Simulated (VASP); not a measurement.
# H22SO10 in VASP: further runs, part 3 of 3

VASP 6.6.1. Earlier steps stand in the parts before.

## 4. Single point, LDA

This run uses another cell than the first one, of 5.55 Å³/atom, 0.509 times its volume.

Input file INCAR:

```
PREC = Accurate ; ENCUT = 520
EDIFF = 1E-6 ; ISMEAR = -1
SIGMA = 0.02 ; LREAL = Auto
LASPH = T ; NELM = 120
ALGO = Normal ; ISIF = 2
LWAVE = F ; LCHARG = F
GGA = CA ; NBANDS = 66
GGA_COMPAT = F
```

Input file KPOINTS:

```
regular mesh
0
Gamma
  1 1 1
```

Input file POSCAR:

```
H22SO10
1.0
    5.6801740000      0.0000000000      0.0000000000
    0.0000000000      5.6801740000      0.0000000000
    0.0000000000      0.0000000000      5.6801740000
O H S
10 22 1
Direct
    0.6998729264      0.2268944578      0.5252655993
    0.2079689812      0.1231124258      0.5370786177
    0.2346230943      0.5965134167     -0.0306504695
   -0.0761420337      0.2193242672      0.8497274907
    0.4020827531      0.5101780333      0.4185611215
    0.4937876903      0.8794272852      0.2838645436
    0.4969213971      0.2962937403      0.0529561242
    0.7763318518      0.6117594285      1.1134165960
    0.5194911283     -0.0837298294      0.7992712899
    0.9311686579      0.0183269034      0.2223171332
    0.7111401869      0.3911323843      0.5472367572
    0.8583539870      0.1440448831      0.3447429603
    0.4444230054      0.1908920396      0.1757516583
    0.0950851154      0.0872860585      0.4014137595
    0.4089663450      0.8198692505     -0.1217920437
    0.2957655875      0.6117594285      0.1313692151
    0.0623924549      0.2273874005      0.7518783756
   -0.1099966304      0.4090719756      0.8788287119
    0.2715233723      0.5673065649      0.5107061861
    0.3562566921      0.3139516501      0.4347225983
    0.4979600977      0.7226011034      0.3856924101
    0.8713289417      0.6366178219      0.2481614120
    0.6274455677      0.4384724834      0.1240983111
    0.5281704398      0.0865466445     -0.0976202490
    0.6492582798      0.7476531529      1.1158813093
    0.3029132558      0.4363950823      0.9252005308
    0.3219267579     -0.0080103180      0.5074492436
    0.7144323396      0.1531995323      0.6804721123
    0.9556045290      0.1108416749      0.0741702631
    0.6545574132     -0.0405973479      0.3074201600
    1.0188772386      0.8976309529      0.5752816727
    0.6935879077      0.8043591622      0.7663145530
    0.8929656028      0.7002074232      0.6000344356
```

Potentials or basis: VASP PAW LDA potentials, release 64 (O, H, S).

Started as:

```bash
> cat potpaw_LDA.64/O/POTCAR potpaw_LDA.64/H/POTCAR potpaw_LDA.64/S/POTCAR > POTCAR
> mpirun -np 1 vasp_gam > vasp.out
```

OUTCAR:

```text
PREC = Accurate
   ENCUT = 520
   EDIFF = 1E-6
   ISMEAR = -1
   LREAL = Auto
   LASPH = T
   NELM = 120
   ISIF = 2
   GGA = CA

 ion  position               nearest neighbor table
   1  0.700  0.227  0.525-  11 0.94  28 0.98
   2  0.208  0.123  0.537-  27 1.00  14 1.02
   3  0.235  0.597  0.969-  16 0.99  26 1.02
   4  0.924  0.219  0.850-  17 0.96  18 1.11  29 1.43
   5  0.402  0.510  0.419-  19 0.96  20 1.15  21 1.34
   6  0.494  0.879  0.284-  30 1.03  21 1.06
   7  0.497  0.296  0.053-  13 0.97  23 1.17
   8  0.776  0.612  0.113-  22 0.95  25 1.06  23 1.30
   9  0.519  0.916  0.799-  15 0.95  24 1.13  32 1.19
  10  0.931  0.018  0.222-  29 1.00  12 1.08
  11  0.711  0.391  0.547-   1 0.94
  12  0.858  0.144  0.345-  10 1.08
  13  0.444  0.191  0.176-   7 0.97
  14  0.095  0.087  0.401-   2 1.02
  15  0.409  0.820  0.878-   9 0.95
  16  0.296  0.612  0.131-   3 0.99
  17  0.062  0.227  0.752-   4 0.96
  18  0.890  0.409  0.879-   4 1.11
  19  0.272  0.567  0.511-   5 0.96
  20  0.356  0.314  0.435-   5 1.15
  21  0.498  0.723  0.386-   6 1.06   5 1.34
  22  0.871  0.637  0.248-   8 0.95
  23  0.627  0.438  0.124-   7 1.17   8 1.30
  24  0.528  0.087  0.902-   9 1.13
  25  0.649  0.748  0.116-   8 1.06
  26  0.303  0.436  0.925-   3 1.02
  27  0.322  0.992  0.507-   2 1.00
  28  0.714  0.153  0.680-   1 0.98
  29  0.956  0.111  0.074-  10 1.00   4 1.43
  30  0.655  0.959  0.307-   6 1.03
  31  0.019  0.898  0.575-  33 1.34
  32  0.694  0.804  0.766-   9 1.19  33 1.59
  33  0.893  0.700  0.600-  31 1.34  32 1.59

  LATTYP: Found a simple cubic cell.
 ALAT       =     5.6801740000

  Lattice vectors:

 A1 = (   5.6801740000,   0.0000000000,   0.0000000000)
 A2 = (   0.0000000000,   5.6801740000,   0.0000000000)
 A3 = (   0.0000000000,   0.0000000000,   5.6801740000)

Analysis of symmetry for initial positions (statically):
=====================================================================
 Subroutine PRICEL returns:
 Original cell was already a primitive cell.

 Routine SETGRP: Setting up the symmetry group for a
 simple cubic supercell.

 Subroutine GETGRP returns: Found  1 space group operations
 (whereof  1 operations were pure point group operations)
 out of a pool of 48 trial point group operations.

The static configuration has the point symmetry C_1 .

Analysis of symmetry for dynamics (positions and initial velocities):
=====================================================================
 Subroutine PRICEL returns:
 Original cell was already a primitive cell.

 Routine SETGRP: Setting up the symmetry group for a
 simple cubic supercell.

 Subroutine GETGRP returns: Found  1 space group operations
 (whereof  1 operations were pure point group operations)
 out of a pool of 48 trial point group operations.

The dynamic configuration has the point symmetry C_1 .

 Subroutine INISYM returns: Found  1 space group operations
[... 100 lines left out ...]
     0.000000000  0.176050945  0.000000000     0.000000000  1.000000000  0.000000000
     0.000000000  0.000000000  0.176050945     0.000000000  0.000000000  1.000000000

  Length of vectors
     0.176050945  0.176050945  0.176050945

  Shift w.r.t. Gamma in fractional coordinates (k-lattice)
     0.000000000  0.000000000  0.000000000

 Subroutine IBZKPT returns following result:
 ===========================================

 Found      1 irreducible k-points:

 Following reciprocal coordinates:
            Coordinates               Weight
  0.000000  0.000000  0.000000      1.000000
   k-points           NKPTS =      1   k-points in BZ     NKDIM =      1   number of bands    NBANDS=     66
   number of dos      NEDOS =    301   number of ions     NIONS =     33
   total plane-waves  NPLWV =  74088
   dimension x,y,z NGX =    42 NGY =   42 NGZ =   42
   dimension x,y,z NGXF=    84 NGYF=   84 NGZF=   84
   ions per type =              10  22   1
   NGX,Y,Z   is equivalent  to a cutoff of  12.29, 12.29, 12.29 a.u.
   NGXF,Y,Z  is equivalent  to a cutoff of  24.58, 24.58, 24.58 a.u.
 SYSTEM =  unknown system
   PREC   = accura    normal or accurate (medium, high low for compatibility)
   ISTART =      0    job   : 0-new  1-cont  2-samecut
   ICHARG =      2    charge: 1-file 2-atom 10-const
   ISPIN  =      1    spin polarized calculation?
   LNONCOLLINEAR =      F non collinear calculations
   LSORBIT =      F    spin-orbit coupling
   LASPH  =      T    aspherical Exc in radial PAW
   ENCUT  =  520.0 eV  38.22 Ry    6.18 a.u.  10.56 10.56 10.56*2*pi/ulx,y,z
   NELM   =    120;   NELMIN=  2; NELMDL= -5     # of ELM steps
   EDIFF  = 0.1E-05   stopping-criterion for ELM
   LREAL  =      T    real-space projection
   EDIFFG = 0.1E-04   stopping-criterion for IOM
   NSW    =      0    number of steps for IOM
   IBRION =     -1    ionic relax: 0-MD 1-quasi-New 2-CG
   NFREE  =      0    steps in history (QN), initial steepest desc. (CG)
   ISIF   =      2    stress and relaxation
   ISYM   =      2    0-nonsym 1-usesym 2-fastsym
   POTIM  = 0.5000    time-step for ionic-motion
   TEBEG  =    0.0;   TEEND  =   0.0 temperature during run
   PSTRESS=    0.0 pullay stress
   NELECT =      88.0000    total number of electrons
   NUPDOWN=      -1.0000    fix difference up-down
   EMIN   =  10.00;   EMAX   =-10.00  energy-range for DOS
   EFERMI =   0.00;   METHOD = LEGACY
   ISMEAR =    -1;   SIGMA  =   0.02  broadening in eV -4-tet -1-fermi 0-gaus
   EFERMI_NEDOS =   21; number of points for ismear=-14 and -15
   IALGO  =     38    algorithm
   IMIX   =      4    mixing-type and parameters
     AMIX     =   0.40;   BMIX     =  1.00
     AMIX_MAG =   1.60;   BMIX_MAG =  1.00
  volume/ion in A,a.u.               =       5.55        37.48
  Fermi-wavevector in a.u.,A,eV,Ry     =   1.281959  2.422551 22.360066  1.643418
  Thomas-Fermi vector in A             =   2.414298
   LORBIT       =      0    0 simple, 1 ext, 2 COOP (PROOUT), +10 PAW based schemes
   GGA     = CA    functional components
   LHFCALC =     F    Hartree Fock is set to
   AEXX    =    0.0000 exact exchange contribution
   IVDW    =     0    specifies the selected vdW correction
   LEPSILON=     F    determine dielectric tensor
   LRPA    =     F    only Hartree local field effects (RPA)
 non-spin polarized calculation
  energy-cutoff  :      520.00
  volume of cell :      183.27
 maximum number of plane-waves:      2473
 NGX is ok and might be reduce to    42
   NGX = 21   NGY = 21   NGZ = 21

 number of electron      88.0000007 magnetization

 Free energy of the ion-electron system (eV)
  ---------------------------------------------------
  ext. energy  EPLUGINS =         0.00000000
  ---------------------------------------------------
  free energy    TOTEN  =      -162.42195823 eV

  energy without entropy =     -162.42195823  energy(sigma->0) =     -162.42195823

 E-fermi :   2.2387     XC(G=0): -10.3898

 val. band max:        1.6981328567   @ k =   0.0000   0.0000   0.0000
 cond. band min:       5.4301292649   @ k =   0.0000   0.0000   0.0000
 fundamental gap:      3.7319964082
 Fermi energy:         2.2386735747

 k-point     1 :       0.0000    0.0000    0.0000
  band No.  band energies     occupation
      1     -20.6170      2.00000
      2     -19.5504      2.00000
      3     -19.3021      2.00000
      4     -19.1709      2.00000
      5     -18.7446      2.00000
      6     -18.3860      2.00000
[... 48 lines left out ...]
     55      10.6026      0.00000
     56      10.8927      0.00000
 [bands above 56 left out]

------------------------ aborting loop because EDIFF is reached ----------------------------------------

  FORCE on cell =-STRESS in cart. coord.  units (eV):
  Direction    XX          YY          ZZ          XY          YZ          ZX
  --------------------------------------------------------------------------------------
  -------------------------------------------------------------------------------------
  Total       19.9849898     11.1382375     26.4050748     -2.0192841     -5.3300435      1.3954872
  in kB      174.7147591     97.3738042    230.8410631    -17.6531853    -46.5968346     12.1997668
  external PRESSURE =     167.6432088 kB  Pullay stress =       0.0000000 kB

 VOLUME and BASIS-vectors are now :
 -----------------------------------------------------------------------------
  energy-cutoff  :      520.00
  volume of cell :      183.27
      direct lattice vectors                 reciprocal lattice vectors
     5.680174000  0.000000000  0.000000000     0.176050945  0.000000000  0.000000000
     0.000000000  5.680174000  0.000000000     0.000000000  0.176050945  0.000000000
     0.000000000  0.000000000  5.680174000     0.000000000  0.000000000  0.176050945

 POSITION                                       TOTAL-FORCE (eV/Angst)
 -----------------------------------------------------------------------------------
      3.97540      1.28880      2.98360        -1.078856     -1.762864     -2.426328
      1.18130      0.69930      3.05070         1.476247      0.709964     -0.394518
      1.33270      3.38830      5.50607        -0.219365      0.732554     -0.686766
      5.24767      1.24580      4.82660        -0.673237      3.435359      2.719945
      2.28390      2.89790      2.37750        -1.047634     -2.781311      0.356673
      2.80480      4.99530      1.61240         0.741362      0.896001      0.401621
[... 25 lines left out ...]
      3.93970      4.56890      4.35280        -0.015750      0.541021     -0.554165
      5.07220      3.97730      3.40830         1.452189     -0.676139      0.354292
 -----------------------------------------------------------------------------------
    total drift:                               -0.006341      0.006411     -0.003584

  FREE ENERGIE OF THE ION-ELECTRON SYSTEM (eV)
  ---------------------------------------------------
  free  energy   TOTEN  =      -162.4219582333 eV

  energy  without entropy=     -162.4219582333  energy(sigma->0) =     -162.42195823
```

It took 13 s on 1 thread of Intel Xeon 6975P-C (Granite Rapids), shared host; peak memory 0.19 GiB.

What came out:

| Item | Value |
| --- | --- |
| Free energy | -162.4220 eV |
| Pressure | 16.8 GPa |
| Largest force | 4.433 eV/Å |
| Band gap on the k mesh | 3.73 eV |

Forces in eV/Å, atoms in the order of the input:
```
O   -1.079 -1.763 -2.426
O    1.476  0.710 -0.395
O   -0.219  0.733 -0.687
O   -0.673  3.435  2.720
O   -1.048 -2.781  0.357
O    0.741  0.896  0.402
O    1.371 -1.728 -1.103
O   -3.128 -1.407 -2.660
O    1.709  2.935  0.147
O    0.064  1.416  1.988
H   -0.027  1.909  0.106
H   -0.458 -0.683 -0.731
H   -0.183 -0.556  0.609
H   -0.026 -0.041 -1.144
H   -2.578 -2.241  1.344
H   -0.354 -0.230 -0.002
H    1.042 -0.535 -0.992
H    0.694 -2.441  0.074
H   -1.407  0.586  0.889
H    0.291  2.208  0.748
H    0.133  0.608 -0.809
H    1.273  0.493  1.756
H    0.106 -0.421 -0.774
H   -0.057 -0.671 -0.221
H    0.971 -0.891  0.398
H   -0.104  1.069  0.730
H    0.598  0.257  0.152
H    0.747  0.108  0.145
H   -0.078  0.256 -0.943
H   -1.022 -0.591 -0.057
H   -0.213 -0.503  0.578
H   -0.016  0.541 -0.554
S    1.452 -0.676  0.354
```

Levels at points of the mesh, in eV from the valence-band top:
```tsv
k point	band 42	band 43	band 44	band 45	band 46	band 47
(0.00, 0.00, 0.00)	-1.58	-1.19	0.00	3.73	5.08	6.39
```

Caveat: the k points lie up to 1.11 Å⁻¹ apart.

## 5. Single point, LDA

This run uses another cell than the first one, of 6.08 Å³/atom, 0.557 times its volume.

Input file INCAR:

```
  ALGO = Normal
  EDIFF = 1E-6
  ENCUT = 520
  GGA_COMPAT = False
  ISIF = 2
  ISMEAR = -1
  LASPH = True
  LCHARG = False
  LREAL = Auto
  LWAVE = False
  NBANDS = 66
  NELM = 120
  PREC = Accurate
  SIGMA = 0.02
```

Input file KPOINTS:

```
k-points
0
Gamma
  1 1 1
```

Input file POSCAR:

```
H22SO10
1.0
    5.8526850000      0.0000000000      0.0000000000
    0.0000000000      5.8526850000      0.0000000000
    0.0000000000      0.0000000000      5.8526850000
O H S
10 22 1
Direct
    0.6814820890      0.2083317315      0.5336183307
    0.2267848005      0.1637709872      0.5368134455
    0.2355670944      0.6365283626     -0.0014694110
   -0.0297641168      0.2296894502      0.8684902741
    0.2848265369      0.5615200545      0.3984837728
    0.5229736437      0.8560515387      0.3172902693
    0.5361129123      0.2242560466      0.1187830884
    0.7512107691      0.5758553553      1.0109206287
    0.5013767185     -0.0711468326      0.8188378496
    0.9626863568      0.0396740983      0.2669543979
    0.7823930384      0.2811871816      0.6389375133
    0.8177101621      0.1247632497      0.3586558990
    0.4788913123      0.2252983033      0.2810846646
    0.1159638696      0.1016456549      0.4349969288
    0.4057795695      0.8134898769     -0.1172795050
    0.2478349681      0.6325985424      0.1842914833
    0.1140843903      0.1767052216      0.9004585075
   -0.0607926106      0.3845414541      0.9199880055
    0.1923390717      0.6713670734      0.4679732465
    0.2957616889      0.3752807472      0.4742951312
    0.4907832901      0.6976456105      0.3609796188
    0.7456065037      0.6152560748      0.1543906771
    0.6034324417      0.3668401768      0.0773662003
    0.5528744499      0.0239719035     -0.0497207692
    0.6950997704      0.6925368442      0.9181597848
    0.2189422462      0.4875710892      0.9245500142
    0.2819218871      0.0329763177      0.6270967940
    0.5723356032      0.0850208067      0.6004594472
    0.9254897538      0.1623870070      0.1469923633
    0.6939379105     -0.1308971865      0.3404932950
    1.0180113914      0.7471613456      0.7440174894
    0.7350472475      0.8603914272      0.6232353185
    0.8731889722      0.6700685241      0.5641171531
```

Started as:

```bash
> cat potpaw_LDA.64/O/POTCAR potpaw_LDA.64/H/POTCAR potpaw_LDA.64/S/POTCAR > POTCAR
> mpirun -np 1 vasp_gam > vasp.out
```

Wall time 16 s (1 thread of Intel Xeon 6975P-C (Granite Rapids), shared host); peak memory 0.24 GiB.

Results (log left out):

| Item | Value |
| --- | --- |
| Free energy | -162.2081 eV |
| Pressure | 16.7 GPa |
| Largest force | 7.451 eV/Å |
| Band gap on the k mesh | 4.15 eV |

Forces in eV/Å, atoms in the order of the input:
```
O   -2.422 -1.013 -1.265
O    3.049  1.640  2.386
O   -0.144  1.075 -0.488
O   -3.306  0.272 -0.689
O    2.074 -4.920 -0.367
O    2.259  0.994 -0.384
O   -1.593 -1.476  0.859
O    1.236 -4.381 -4.934
O    1.486  1.242 -1.976
O   -2.612  1.955 -0.819
H    0.916  0.249  1.506
H    1.032 -1.095  0.666
H    0.539 -0.286 -1.211
H   -2.301 -0.870 -2.745
H   -2.161 -2.378  1.311
H   -0.067 -1.213 -1.680
H    3.358 -1.057  0.547
H   -0.309  1.315  0.571
H   -1.648  1.443  1.545
H   -1.047  1.310 -0.222
H   -0.747 -0.484  0.415
H   -0.082  2.477  7.027
H    0.445  1.732 -0.628
H   -0.278  1.098  0.900
H   -1.127  2.114 -1.470
H    0.338  0.136  0.611
H    0.796  0.442  0.310
H    1.108  1.262  0.039
H    0.967 -1.490 -0.270
H   -0.948  0.522 -0.904
H   -0.230 -0.774 -0.460
H    0.630 -1.426  0.153
S    0.788  1.585  1.663
```

Stress tensor (GPa, compression positive):
```
16.54  2.88 -0.20
 2.88 12.51  0.70
-0.20  0.70 20.97
```

Levels at points of the mesh, in eV from the valence-band top:
```csv
k point,band 40,band 41,band 42,band 43,band 44,band 45,band 46,band 47,band 48,band 49
"(0.00, 0.00, 0.00)",-1.12,-0.80,-0.74,-0.61,0.00,4.15,5.16,6.60,6.99,7.49
```

Caveat: the k points lie up to 1.07 Å⁻¹ apart.

## 6. Overview

| cell | gap on the mesh (eV) | pressure (GPa) | largest force (eV/Å) |
| --- | --- | --- | --- |
| a = 7.114 Å, 33 atoms | 4.07 | -1.2 | 0.23 |
| a = 5.556 Å, 33 atoms | 3.71 | 38.9 | 3.43 |
| a = 5.680 Å, 33 atoms | 3.73 | 16.8 | 4.43 |
| a = 5.853 Å, 33 atoms | 4.15 | 16.7 | 7.45 |

Alike in all rows: task single point; level LDA; potentials or basis VASP PAW LDA potentials, release 64 (O, H, S); no spin polarisation; k mesh 1 × 1 × 1; cutoff (eV) 520; smearing fermi-dirac 0.02 eV.

Caveats: all runs use coarse meshes.

Absolute energies hang on the potentials; compare differences alone.
